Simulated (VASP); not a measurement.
# Hf3H8 in VASP: further runs

The runs below take Hf3H8 through single point, relaxation of cell and atoms, with PBE.

Program: VASP 6.6.1. These are calculated values, not measurements. Logs are shortened: lines on timing, memory, paths and dates and some standing lists are left out, and cuts for length are marked.

## Step 1: The cell of the first run

Symmetry: Pm-3m, No. 221, cubic system. The conventional cell has a = 4.654 Å, b = 4.654 Å, c = 4.654 Å, α = 90.00°, β = 90.00°, γ = 90.00°. Hf (site symmetry 4/mmm) has 8 H at 2.03 Å within 2.7 Å. H (site symmetry 3m) has 3 Hf at 2.03 Å and 6 H at 2.28 to 2.37 Å within 2.7 Å.

The cell was generated, and may not be a known phase.

## Step 2: Single point, PBE

Contents of INCAR:

```
PREC     = Accurate       # precision mode
ENCUT    = 520            # plane-wave cutoff, eV
EDIFF    = 1E-6           # SCF threshold, eV
ISMEAR   = 0              # smearing method
SIGMA    = 0.1            # smearing width, eV
LREAL    = F              # projectors in reciprocal space
LASPH    = T              # aspherical terms in the spheres
NELM     = 60             # most SCF steps
ALGO     = Normal         # electronic algorithm
ISIF     = 2              # what is computed and relaxed
LWAVE    = F              # write WAVECAR
LCHARG   = F              # write CHGCAR
GGA      = PE             # functional
NBANDS   = 30             # bands
```

Contents of KPOINTS:

```
regular mesh
0
Gamma
  4 4 4
```

Contents of POSCAR:

```
Hf3H8
1.0
    4.6542751000      0.0000000000      0.0000000000
    0.0000000000      4.6542751000      0.0000000000
    0.0000000000      0.0000000000      4.6542751000
Hf H
3 8
Direct
    0.5000000000      0.0000000000      0.0000000000
    0.0000000000      0.5000000000      0.0000000000
    0.0000000000      0.0000000000      0.5000000000
    0.7452130000      0.7452130000      0.7452130000
    0.2547870000      0.2547870000      0.7452130000
    0.2547870000      0.7452130000      0.2547870000
    0.7452130000      0.2547870000      0.2547870000
    0.7452130000      0.7452130000      0.2547870000
    0.2547870000      0.2547870000      0.2547870000
    0.7452130000      0.2547870000      0.7452130000
    0.2547870000      0.7452130000      0.7452130000
```

Potentials or basis: VASP PAW PBE potentials, release 64 (Hf_pv, H).

Run with:

```bash
> cat potpaw_PBE.64/Hf_pv/POTCAR potpaw_PBE.64/H/POTCAR > POTCAR
> mpirun -np 1 vasp_std > vasp.out
```

OUTCAR:

```text
PREC = Accurate
   ENCUT = 520
   EDIFF = 1E-6
   ISMEAR = 0
   LREAL = F
   LASPH = T
   NELM = 60
   ISIF = 2
   GGA = PE

 ion  position               nearest neighbor table
   1  0.500  0.000  0.000-   4 2.03   5 2.03   6 2.03   7 2.03   8 2.03   9 2.03  10 2.03  11 2.03
                             2 3.29   3 3.29   3 3.29   2 3.29   2 3.29   3 3.29   3 3.29   2 3.29
   2  0.000  0.500  0.000-   4 2.03   5 2.03   6 2.03   7 2.03   8 2.03   9 2.03  10 2.03  11 2.03
                             1 3.29   3 3.29   3 3.29   1 3.29   3 3.29   3 3.29   1 3.29   1 3.29
   3  0.000  0.000  0.500-   4 2.03   5 2.03   6 2.03   7 2.03   8 2.03   9 2.03  10 2.03  11 2.03
                             1 3.29   2 3.29   1 3.29   2 3.29   2 3.29   2 3.29   1 3.29   1 3.29
   4  0.745  0.745  0.745-   1 2.03   2 2.03   3 2.03
   5  0.255  0.255  0.745-   1 2.03   2 2.03   3 2.03
   6  0.255  0.745  0.255-   1 2.03   2 2.03   3 2.03
   7  0.745  0.255  0.255-   1 2.03   2 2.03   3 2.03
   8  0.745  0.745  0.255-   1 2.03   2 2.03   3 2.03
   9  0.255  0.255  0.255-   1 2.03   2 2.03   3 2.03
  10  0.745  0.255  0.745-   1 2.03   2 2.03   3 2.03
  11  0.255  0.745  0.745-   1 2.03   2 2.03   3 2.03

  LATTYP: Found a simple cubic cell.
 ALAT       =     4.6542751000

  Lattice vectors:

 A1 = (   4.6542751000,   0.0000000000,   0.0000000000)
 A2 = (   0.0000000000,   4.6542751000,   0.0000000000)
 A3 = (   0.0000000000,   0.0000000000,   4.6542751000)

Analysis of symmetry for initial positions (statically):
=====================================================================
 Subroutine PRICEL returns:
 Original cell was already a primitive cell.

 Routine SETGRP: Setting up the symmetry group for a
 simple cubic supercell.

 Subroutine GETGRP returns: Found 48 space group operations
 (whereof 48 operations were pure point group operations)
 out of a pool of 48 trial point group operations.

The static configuration has the point symmetry O_h .

Analysis of symmetry for dynamics (positions and initial velocities):
=====================================================================
 Subroutine PRICEL returns:
 Original cell was already a primitive cell.

 Routine SETGRP: Setting up the symmetry group for a
 simple cubic supercell.

 Subroutine GETGRP returns: Found 48 space group operations
 (whereof 48 operations were pure point group operations)
[... 113 lines left out ...]
   POTIM  = 0.5000    time-step for ionic-motion
   TEBEG  =    0.0;   TEEND  =   0.0 temperature during run
   PSTRESS=    0.0 pullay stress
   NELECT =      38.0000    total number of electrons
   NUPDOWN=      -1.0000    fix difference up-down
   EMIN   =  10.00;   EMAX   =-10.00  energy-range for DOS
   EFERMI =   0.00;   METHOD = LEGACY
   ISMEAR =     0;   SIGMA  =   0.10  broadening in eV -4-tet -1-fermi 0-gaus
   EFERMI_NEDOS =   21; number of points for ismear=-14 and -15
   IALGO  =     38    algorithm
   IMIX   =      4    mixing-type and parameters
     AMIX     =   0.40;   BMIX     =  1.00
     AMIX_MAG =   1.60;   BMIX_MAG =  1.00
  volume/ion in A,a.u.               =       9.17        61.85
  Fermi-wavevector in a.u.,A,eV,Ry     =   1.182544  2.234684 19.026528  1.398410
  Thomas-Fermi vector in A             =   2.318796
   LORBIT       =      0    0 simple, 1 ext, 2 COOP (PROOUT), +10 PAW based schemes
   GGA     = PE    functional components
   LHFCALC =     F    Hartree Fock is set to
   AEXX    =    0.0000 exact exchange contribution
   IVDW    =     0    specifies the selected vdW correction
   LEPSILON=     F    determine dielectric tensor
   LRPA    =     F    only Hartree local field effects (RPA)
 non-spin polarized calculation
 Gauss-broadening in eV      SIGMA  =   0.10
  energy-cutoff  :      520.00
  volume of cell :      100.82
 maximum number of plane-waves:      2800
 NGX is ok and might be reduce to    36

 number of electron      38.0000005 magnetization

 Free energy of the ion-electron system (eV)
  ---------------------------------------------------
  ext. energy  EPLUGINS =         0.00000000
  ---------------------------------------------------
  free energy    TOTEN  =       -60.86251206 eV

  energy without entropy =      -60.85676762  energy(sigma->0) =      -60.85963984

 E-fermi :   3.1055     XC(G=0): -10.3732

 val. band max:        2.9998639727   @ k =   0.5000   0.0000   0.0000
 cond. band min:       3.2284114040   @ k =   0.5000   0.2500   0.2500
 fundamental gap:      0.2285474313
 Fermi energy:         3.1054521783

 k-point     1 :       0.0000    0.0000    0.0000
  band No.  band energies     occupation
      1     -27.9864      2.00000
      2     -27.9864      2.00000
      3     -27.9864      2.00000
      4     -27.6729      2.00000
      5     -27.6729      2.00000
      6     -27.6729      2.00000
[... 319 lines left out ...]
     29       8.8245      0.00000
     30       9.6728      0.00000

------------------------ aborting loop because EDIFF is reached ----------------------------------------

  FORCE on cell =-STRESS in cart. coord.  units (eV):
  Direction    XX          YY          ZZ          XY          YZ          ZX
  --------------------------------------------------------------------------------------
  -------------------------------------------------------------------------------------
  Total       -0.5038909     -0.5038909     -0.5038909      0.0000000     -0.0000000      0.0000000
  in kB       -8.0073896     -8.0073896     -8.0073896      0.0000000     -0.0000000      0.0000000
  external PRESSURE =      -8.0073896 kB  Pullay stress =       0.0000000 kB

 VOLUME and BASIS-vectors are now :
 -----------------------------------------------------------------------------
  energy-cutoff  :      520.00
  volume of cell :      100.82
      direct lattice vectors                 reciprocal lattice vectors
     4.654275100  0.000000000  0.000000000     0.214856230  0.000000000  0.000000000
     0.000000000  4.654275100  0.000000000     0.000000000  0.214856230  0.000000000
     0.000000000  0.000000000  4.654275100     0.000000000  0.000000000  0.214856230

 POSITION                                       TOTAL-FORCE (eV/Angst)
 -----------------------------------------------------------------------------------
      2.32714      0.00000      0.00000        -0.000000     -0.000000     -0.000000
      0.00000      2.32714      0.00000        -0.000000     -0.000000     -0.000000
      0.00000      0.00000      2.32714        -0.000000     -0.000000     -0.000000
      3.46843      3.46843      3.46843         0.002879      0.002879      0.002879
      1.18585      1.18585      3.46843        -0.002879     -0.002879      0.002879
      1.18585      3.46843      1.18585        -0.002879      0.002879     -0.002879
      3.46843      1.18585      1.18585         0.002879     -0.002879     -0.002879
      3.46843      3.46843      1.18585         0.002879      0.002879     -0.002879
      1.18585      1.18585      1.18585        -0.002879     -0.002879     -0.002879
      3.46843      1.18585      3.46843         0.002879     -0.002879      0.002879
      1.18585      3.46843      3.46843        -0.002879      0.002879      0.002879
 -----------------------------------------------------------------------------------
    total drift:                                0.000000      0.000000     -0.000000

  FREE ENERGIE OF THE ION-ELECTRON SYSTEM (eV)
  ---------------------------------------------------
  free  energy   TOTEN  =       -60.8625120588 eV

  energy  without entropy=      -60.8567676181  energy(sigma->0) =      -60.85963984
```

OSZICAR:

```text
N       E                     dE             d eps       ncg     rms          rms(c)
DAV:   1     0.122648126440E+03    0.12265E+03   -0.19884E+04   600   0.118E+03
DAV:   2    -0.580432808462E+02   -0.18069E+03   -0.17450E+03   728   0.289E+02
DAV:   3    -0.652625750892E+02   -0.72193E+01   -0.71707E+01   800   0.432E+01
DAV:   4    -0.653389120867E+02   -0.76337E-01   -0.76294E-01   752   0.505E+00
DAV:   5    -0.653400812709E+02   -0.11692E-02   -0.11691E-02   800   0.578E-01    0.869E+01
DAV:   6    -0.616590048033E+02    0.36811E+01   -0.46839E+00   728   0.930E+00    0.545E+01
DAV:   7    -0.610933116443E+02    0.56569E+00   -0.67048E+00   712   0.109E+01    0.953E+00
DAV:   8    -0.608977474628E+02    0.19556E+00   -0.18825E+00   656   0.576E+00    0.529E+00
DAV:   9    -0.608616860313E+02    0.36061E-01   -0.19351E-01   680   0.194E+00    0.555E-01
DAV:  10    -0.608625187677E+02   -0.83274E-03   -0.70533E-03   762   0.375E-01    0.633E-01
DAV:  11    -0.608625199148E+02   -0.11472E-05   -0.10137E-03   706   0.132E-01    0.365E-01
DAV:  12    -0.608625035216E+02    0.16393E-04   -0.88825E-05   724   0.448E-02    0.375E-02
DAV:  13    -0.608625115458E+02   -0.80242E-05   -0.16349E-05   614   0.166E-02    0.466E-02
DAV:  14    -0.608625120588E+02   -0.51297E-06   -0.12638E-06   568   0.524E-03
   1 F= -.60862512E+02 E0= -.60859640E+02  d E =-.574444E-02
```

stdout:

```text
POSCAR found type information on POSCAR HfH
 POSCAR found :  2 types and      11 ions
 scaLAPACK will be used
 LDA part: xc-table for (Slater+PW92), standard interpolation
 POSCAR, INCAR and KPOINTS ok, starting setup
 FFT: planning ... GRIDC
 FFT: planning ... GRID_SOFT
 FFT: planning ... GRID
 WAVECAR not read
 entering main loop
```

Wall time 39 s (1 thread of Intel Xeon 8259CL, shared host); peak memory 0.21 GiB.

Results:

```yaml
Free_energy: -60.8625 eV
Pressure: -0.8 GPa
Largest_force: 0.005 eV/Å
Band_gap_on_the_k_mesh: zero (bands 19 and 20 overlap by 1.28 eV)
```

Forces on the atoms (eV/Å):
```
Hf   0.000  0.000  0.000
Hf   0.000  0.000  0.000
Hf   0.000  0.000  0.000
H    0.003  0.003  0.003
H   -0.003 -0.003  0.003
H   -0.003  0.003 -0.003
H    0.003 -0.003 -0.003
H    0.003  0.003 -0.003
H   -0.003 -0.003 -0.003
H    0.003 -0.003  0.003
H   -0.003  0.003  0.003
```

Caveat: spin-orbit coupling is left out, which moves the levels of the heavy elements.

[end of part 1 of 2]

The gap in the log of VASP goes by the Fermi energy; the results here count the filled bands.